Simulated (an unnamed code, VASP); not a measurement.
# Two plane-wave programs on Si3C

```xyz
4
Lattice="2.6517 0.0000 0.0000 0.0000 2.6517 0.0000 0.0000 0.0000 7.0825" Properties=species:S:1:pos:R:3 pbc="T T T"
Si    0.0000    0.0000    0.0000
Si    1.3259    1.3259    2.3464
Si    1.3259    1.3259    4.7361
C     0.0000    0.0000    3.5412
```

Alike in both runs: functional PBE; k mesh 6 × 6 × 2; occupations gaussian, width 0.1 eV; no spin polarisation.

The unnamed code relaxed the structure, and its values are those at the end. VASP's run is a single point on that final structure, the one shown.

```csv
,VASP,unnamed code
version,VASP 6.6.1,unnamed code
potentials or method,"VASP PAW PBE potentials, release 64 (Si, C)","scalar-relativistic, plane waves, PAW"
plane-wave cutoff (eV),520,420
valence electrons in the cell,16,16
```

```tsv
	VASP	unnamed code	unnamed code less VASP
gap on the k mesh at the Fermi level (eV)	none	none	-
pressure (GPa)	-0.1	-0.1	-0.02
rms of the force components (eV/Å)	0.007	0.003	-0.0042
```

A gap of «none» marks a metal or a gap that the smearing closes. The functional is the same, so the differences come from potentials, cutoffs and numerics.

The k mesh is coarse, so the values compare programs but aren't converged.

Time and hardware:

|  | unnamed code | VASP |
| --- | --- | --- |
| wall time | 18 s | not given |
| run on | 1 thread | 1 core |
| processor | Intel Xeon at 2.7 GHz | Intel Xeon 6975P-C (Granite Rapids) |
| launch command | `dft run input.yaml --threads 1 --pin off --max-ram 2560MiB --backend cpu --events-out ev --progress --plain --runs-dir out` | `mpirun -np 1 vasp_std > vasp.out` |

Each time is that of a single run on a host shared with other jobs, which can slow it. The unnamed code's time covers its whole relaxation, of 11 steps. The unnamed code was a development build.
